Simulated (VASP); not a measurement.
Runs of VASP 6.6.1 on TaN. The structure is that of space group P-6m2 (No. 187), or close to it. The cells are those of the table. 

```tsv
cell	gap on the mesh (eV)	pressure (GPa)	largest force (eV/Å)
a = 2.938, b = 2.928, c = 2.883 Å, angles 90.0, 90.0, 119.7°, 2 atoms	none	1.4	0.01
a = 2.938, b = 2.909, c = 2.883 Å, angles 90.0, 90.0, 119.0°, 2 atoms	none	(a)	0.03
a = 2.939, b = 2.871, c = 2.883 Å, angles 90.0, 90.0, 117.7°, 2 atoms	none	2.1	0.08
a = 2.939, b = 2.890, c = 2.883 Å, angles 90.0, 90.0, 118.4°, 2 atoms	none	1.8	0.06
a = 2.938, b = 2.976, c = 2.883 Å, angles 90.0, 90.0, 121.3°, 2 atoms	none	(b)	0.04
a = 2.938, b = 2.919, c = 2.883 Å, angles 90.0, 90.0, 119.4°, 2 atoms	none	1.4	0.02
a = 2.939, b = 2.881, c = 2.883 Å, angles 90.0, 90.0, 118.1°, 2 atoms	none	1.9	0.07
```

Alike in all rows: task single point; level r2SCAN; potentials or basis VASP PAW PBE potentials, release 64 (Ta_pv, N); no spin polarisation; k mesh 18 × 18 × 16; cutoff (eV) 520; smearing gaussian 0.15 eV.

Question: Estimate the missing entries.

Answer: (a) 1.5; (b) 1.6.

Caveats: the PAW data sets were made with another functional, which shifts forces and pressure a little; spin-orbit coupling is left out, which moves the levels of the heavy elements.

A k mesh can miss the band edges, and the runs leave out spin-orbit coupling on Ta.

A gap of «none» marks levels without a gap at the run's occupations.

Timing: 7 timed runs behind this (r2SCAN single point; inputs of 2 atoms) took 14 to 20 min of wall time each (median 17 min), on one MPI rank of Intel Xeon 6975P-C (Granite Rapids) or Intel Xeon Platinum 8259CL (Skylake/Cascade Lake). Launch command: `mpirun -np 1 vasp_std > vasp.out`. The hosts were shared, so the times are rough.
